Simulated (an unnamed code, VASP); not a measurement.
Two plane-wave programs on HfO2

```
Hf O
1.0
     5.10190    0.00000    0.00000
     0.00000    5.15400    0.00000
     0.00000    0.00000    5.10360
Hf O
4 8
Direct
  0.00002 0.24999 0.18698
  0.99998 0.75001 0.68698
  0.50002 0.75001 0.18698
  0.49998 0.24999 0.68698
  0.19963 0.00006 0.93689
  0.80037 0.99994 0.43689
  0.69963 0.99994 0.93689
  0.30037 0.00006 0.43689
  0.19962 0.50005 0.43693
  0.80038 0.49995 0.93693
  0.69962 0.49995 0.43693
  0.30038 0.50005 0.93693
```

Alike in both runs: functional PBEsol; k mesh 4 × 4 × 4; no spin polarisation.

The unnamed code relaxed the structure, and its values are those at the end. VASP's run is a single point on that final structure, the one shown.

```csv
,VASP,unnamed code
version,VASP 6.6.1,unnamed code
potentials or method,"VASP PAW PBE potentials, release 64 (Hf_pv, O)","scalar-relativistic, plane waves, PAW"
plane-wave cutoff (eV),600,600
occupations,"gaussian, width 0.01 eV",fixed
valence electrons in the cell,88,152
```

VASP gave:

```
gap on the k mesh at the Fermi level (eV) : 4.20
least direct gap on the mesh (eV)         : 4.26
pressure (GPa)                            : -8.8
rms of the force components (eV/Å)        : 0.015
```

**Question.** Estimate the unnamed code's values.

**Answer.** gap on the k mesh at the Fermi level (eV): 4.24; least direct gap on the mesh (eV): 4.28; pressure (GPa): -5.5; rms of the force components (eV/Å): 0.001.

VASP's potentials were made for PBE, not for PBEsol. VASP's potentials hold 88 valence electrons a cell and the unnamed code's 152, so a difference there can come from the potentials and not from the codes. The unnamed code's warnings: stress scf threshold loose.

Neither program's run includes spin-orbit coupling.

How long it took:

|  | unnamed code | VASP |
| --- | --- | --- |
| wall time | 6.3 min | not given |
| run on | 4 threads | 1 core |
| processor | Arm Neoverse N1 | virtual AMD Turin |
| launch command | `dft run input.yaml --threads 4 --pin off --max-ram 8192MiB --backend cpu --events-out ev --progress --plain --runs-dir out` | `mpirun -np 1 vasp_std > vasp.out` |

Each run was timed once on a host shared with other jobs, which can slow it. The unnamed code's time covers its whole relaxation, of 13 steps. The unnamed code was a development build.
